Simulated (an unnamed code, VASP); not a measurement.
# One calculation of TaN, two programs

File POSCAR:

```
TaN
1.0
    2.9379988584      0.0000000000      0.0000000000
   -1.4689994292      2.5443816477      0.0000000000
    0.0000000000      0.0000000000      2.8830000000
Ta N
1 1
Direct
    0.3333333333      0.6666666667      0.5000000000
    0.0000000000      0.0000000000     -0.0346860909
```

File INCAR.step1:

```
SYSTEM = TaN
  ALGO = Normal
  EDIFF = 1E-4
  ENCUT = 520
  GGA = PE
  ISMEAR = 0
  LASPH = .True.
  LCHARG = .False.
  LREAL = .False.
  LWAVE = .True.
  NBANDS = 15
  NELM = 100
  PREC = Accurate
  SIGMA = 0.15
```

The input INCAR.step2:

```
SYSTEM = TaN
  ALGO = Normal
  EDIFF = 1E-6
  ENCUT = 520
  ISIF = 2
  ISMEAR = 0
  ISTART = 1
  LASPH = .True.
  LCHARG = .True.
  LELF = .True.
  LMIXTAU = .True.
  LREAL = .False.
  LVHAR = .True.
  LWAVE = .False.
  METAGGA = R2SCAN
  NBANDS = 15
  NELM = 100
  PREC = Accurate
  SIGMA = 0.15
```

File KPOINTS:

```
k-points
0
Gamma
  18 18 16
  0 0 0
```

Input for the unnamed code:

```yaml
crystal:
  lattice:
    - [2.9379988584, 0.0, 0.0]
    - [-1.4689994292, 2.5443816477, 0.0]
    - [0.0, 0.0, 2.883]
  atoms:
    - { symbol: Ta, position: [0.3333333333, 0.6666666667, 0.5] }
    - { symbol: "N", position: [0.0, 0.0, -0.0346860909] }
basis:
  ecutwfc: 500
kpoints:
  mp_grid: { grid: [18, 18, 16] }
hamiltonian:
  xc: r2scan
scf:
  occupations: { method: gaussian, width: 0.15 }
output:
  forces: true
  stress: true
  eigenvalues: true
```

Alike in both runs: task single point; functional r2SCAN; k mesh 18 × 18 × 16; occupations gaussian, width 0.15 eV; no spin polarisation.

|  | VASP | unnamed code |
| --- | --- | --- |
| version | VASP 6.6.1 | unnamed code |
| potentials or method | VASP PAW PBE potentials, release 64 (Ta_pv, N) | scalar-relativistic, plane waves, PAW |
| plane-wave cutoff (eV) | 520 | 500 |
| valence electrons in the cell | 16 | 18 |

|  | VASP | unnamed code | unnamed code less VASP |
| --- | --- | --- | --- |
| gap on the k mesh at the Fermi level (eV) | none | none | - |
| pressure (GPa) | 3.5 | 1.9 | -1.64 |
| traceless stress, the component that is largest in VASP (GPa) | 1.21 | 1.04 | -0.167 |
| rms of the force components (eV/Å) | 0.850 | 0.851 | +0.0010 |

VASP's potentials were made for PBE, not for r2SCAN. Atom by atom the forces differ by 0.001 eV/Å (rms over components). A gap of «none» marks a metal or a gap that the smearing closes. VASP's potentials hold 16 valence electrons a cell and the unnamed code's 18, so a difference there can come from the potentials and not from the codes.

Spin-orbit coupling is off throughout.

Run times:

- unnamed code: 10 s of wall time on 1 thread of an AMD EPYC 9R45 (Zen 5), started by `dft run input.yaml --threads 1 --pin off --max-ram 2560MiB --backend cpu --events-out ev --progress --plain --runs-dir out`.

Each run was timed once on a host shared with other jobs, which can slow it. A run may also have computed things that aren't shown. The unnamed code was a development build.
